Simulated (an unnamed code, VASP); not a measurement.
**Two plane-wave programs on Bi**

The input INCAR:

```
PREC = Accurate
ENCUT = 520
EDIFF = 1E-6
ISMEAR = 0
SIGMA = 0.15
LREAL = False
LASPH = True
NELM = 100
ALGO = Fast
ISIF = 2
LWAVE = False
LCHARG = False
GGA = PS
NBANDS = 22
```

Contents of KPOINTS:

```
regular mesh
0
Gamma
  12 12 12
```

The input POSCAR:

```
Bi
1.0
    2.2048096880      1.2729474669      3.9540000000
   -2.2048096880      1.2729474669      3.9540000000
    0.0000000000     -2.5458949338      3.9540000000
Bi
2
Direct
    0.2338900000      0.2338900000      0.2338900000
    0.7661100000      0.7661100000      0.7661100000
```

Input for the unnamed code:

```yaml
crystal:
  lattice:
    - [2.204809688, 1.2729474669, 3.954]
    - [-2.204809688, 1.2729474669, 3.954]
    - [0.0, -2.5458949338, 3.954]
  atoms:
    - { symbol: Bi, position: [0.23389, 0.23389, 0.23389] }
    - { symbol: Bi, position: [0.76611, 0.76611, 0.76611] }
basis:
  ecutwfc: 420
kpoints:
  mp_grid: { grid: [12, 12, 12] }
hamiltonian:
  xc: pbesol
scf:
  occupations: { method: gaussian, width: 0.15 }
output:
  forces: true
  stress: true
  eigenvalues: true
  write_density: true
  write_potential: true
  elf: true
  volumetric_format: npy
```

Change from the starting cell: strain -0.030 along x and y, +0.000 along z, atoms carried along.

Alike in both runs: task single point; functional PBEsol; k mesh 12 × 12 × 12; occupations gaussian, width 0.15 eV; no spin polarisation.

|  | VASP | unnamed code |
| --- | --- | --- |
| version | VASP 6.6.1 | unnamed code |
| potentials or method | VASP PAW PBE potentials, release 64 (Bi_d) | scalar-relativistic, plane waves, PAW |
| plane-wave cutoff (eV) | 520 | 420 |
| valence electrons in the cell | 30 | 30 |

|  | VASP | unnamed code | unnamed code less VASP |
| --- | --- | --- | --- |
| gap on the k mesh at the Fermi level (eV) | none | none | - |
| pressure (GPa) | 2.8 | 2.8 | +0.05 |
| traceless stress, the component that is largest in VASP (GPa) | -0.84 | -0.84 | -0.004 |
| rms of the force components (eV/Å) | 0.231 | 0.226 | -0.0047 |

VASP's potentials were made for PBE, not for PBEsol. Atom by atom the forces differ by 0.005 eV/Å (rms over components). A gap of «none» marks a metal or a gap that the smearing closes.

Spin-orbit coupling is off throughout.

Time and hardware:

|  | unnamed code | VASP |
| --- | --- | --- |
| wall time | 17 s | not given |
| run on | 1 thread | 1 core |
| processor | Arm Neoverse V1 | Intel Xeon Platinum 8259CL (Skylake/Cascade Lake) |
| launch command | `dft run input.yaml --threads 1 --pin off --max-ram 2560MiB --backend cpu --events-out ev --progress --plain --runs-dir out` | `mpirun -np 1 vasp_std > vasp.out` |

Each time is that of a single run on a shared host, so it is rough. A time includes anything else that the run computed. The unnamed code was a development build. These times show the scale of the cost.
